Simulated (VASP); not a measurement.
Input of a VASP 6.6.1 run:

Contents of INCAR:

```
SYSTEM = BaZrO3
PREC = Accurate
ENCUT = 600
EDIFF = 1E-6
ISMEAR = 0
SIGMA = 0.02
LREAL = .False.
LASPH = .True.
NELM = 120
ALGO = Normal
ISIF = 2
LWAVE = .False.
LCHARG = .False.
GGA = PE
IVDW = 12
NBANDS = 28
GGA_COMPAT = .False.
```

The input KPOINTS:

```
Automatic mesh
0
Gamma
  6 6 6
  0 0 0
```

Contents of POSCAR:

```
BaZrO3
1.0
    4.2028681576      0.0000000000      0.0000000000
    0.0000000000      4.2028681576      0.0000000000
    0.0000000000      0.0000000000      4.2028681576
Ba Zr O
1 1 3
Direct
    0.0000000000      0.0000000000      0.0000000000
    0.5000000000      0.5000000000      0.5000000000
    0.5000000000      0.5000000000      0.0000000000
    0.0000000000      0.5000000000      0.5000000000
    0.5000000000      0.0000000000      0.5000000000
```

Potentials or basis: VASP PAW PBE potentials, release 64 (Ba_sv, Zr_sv, O).

The run is started by

```bash
$ cat potpaw_PBE.64/Ba_sv/POTCAR potpaw_PBE.64/Zr_sv/POTCAR potpaw_PBE.64/O/POTCAR > POTCAR
$ mpirun -np 1 vasp_std > vasp.out
```

Task: What does it give for the dispersion energy per atom?

Result: -0.244 eV.

Task: Estimate the pressure.

Result: 0.9 GPa.

Run time: the PBE+D3(BJ) single point behind this (5 atoms in its input) took 46 s on one MPI rank of Intel Xeon 8481C. The host was shared, so the time is rough.
